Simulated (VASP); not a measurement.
Input of a VASP 6.6.1 run:

File INCAR:

```
SYSTEM = TiO2
ALGO = Normal
EDIFF = 1E-6
ENCUT = 600
GGA_COMPAT = .FALSE.
ISIF = 2
ISMEAR = 0
LASPH = .TRUE.
LCHARG = .FALSE.
LREAL = .FALSE.
LWAVE = .FALSE.
NBANDS = 33
NELM = 120
PREC = Accurate
SIGMA = 0.05
```

The input KPOINTS:

```
k-points
0
G
  8 8 6
  0 0 0
```

POSCAR

```
TiO2
1.0
    2.6439701434     -2.6439844221     -0.0194580017
    2.6439701434      2.6439844221     -0.0194580017
   -2.6076207123      0.0000000000      4.7475905479
Ti O
2 4
Direct
    0.1370647019      0.8738184236      0.2478011846
    0.8868969397      0.1239861858      0.7478011846
    0.3329229847      0.0831208130      0.6659429413
    0.6670770153      0.9168791870      0.3340570587
    0.9168791870      0.6670770153      0.8340570587
    0.0831208130      0.3329229847      0.1659429413
```

Potentials or basis: VASP PAW LDA potentials, release 64 (Ti_sv, O).

Launch:

```sh
$ cat potpaw_LDA.64/Ti_sv/POTCAR potpaw_LDA.64/O/POTCAR > POTCAR
$ mpirun -np 1 vasp_std > vasp.out
```

Estimate the largest force.

0.336 eV/Å.

What does it give for the pressure?

1.3 GPa.

Predict the band gap on the k mesh.

2.17 eV (least direct gap 2.47 eV).

Stress tensor (GPa, compression positive):
```
 1.45 -0.56  0.02
-0.56  1.45 -0.03
 0.02 -0.03  1.06
```

Caveat: the cell differs from its parent crystal (all Ti atoms moved -0.050 Å, as atom 1 towards its neighbour atom 4 (O) at 1.911 Å). A k mesh can miss the band edges.

Time and hardware: the LDA single point behind this (6 atoms in its input) took 14 min on one MPI rank of Intel Xeon 8259CL. The host was shared with other jobs, which can slow a run.
